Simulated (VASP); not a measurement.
A run of VASP 6.6.1 is set up as follows.

The input INCAR:

```
SYSTEM = YN
PREC = Accurate
ENCUT = 600
EDIFF = 1E-6
ISMEAR = 0
SIGMA = 0.01
LREAL = .FALSE.
LASPH = .TRUE.
NELM = 120
ALGO = Normal
ISIF = 2
LWAVE = .FALSE.
LCHARG = .TRUE.
GGA = PS
LELF = .TRUE.
LVHAR = .TRUE.
NBANDS = 15
GGA_COMPAT = .FALSE.
```

KPOINTS

```
Automatic mesh
0
G
  10 10 10
  0 0 0
```

POSCAR

```
YN
1.0
    0.0000000000      2.4526188225      2.4169884194
    2.4526188225      0.0000000000      2.4169884194
    2.4526188225      2.4526188225      0.0000000000
Y N
1 1
Direct
    0.0000000000      0.0000000000      0.0000000000
    0.5000000000      0.5000000000      0.5000000000
```

Potentials or basis: VASP PAW PBE potentials, release 64 (Y_sv, N).

Run with:

```console
$ cat potpaw_PBE.64/Y_sv/POTCAR potpaw_PBE.64/N/POTCAR > POTCAR
$ mpirun -np 1 vasp_std > vasp.out
```

(1) What does it give for the band gap on the k mesh?

(2) Estimate the pressure.

Answers

(1) 0.03 eV, indirect (least direct gap 0.45 eV).

(2) -2.7 GPa.

Caveat: the cell differs from its parent crystal (strained cell); the PAW data sets were made with another functional, which shifts forces and pressure a little.

The PBEsol single point behind this (2 atoms in its input) took 89 s (wall time) on one MPI rank of Intel Xeon 8259CL. The host was shared with other jobs.
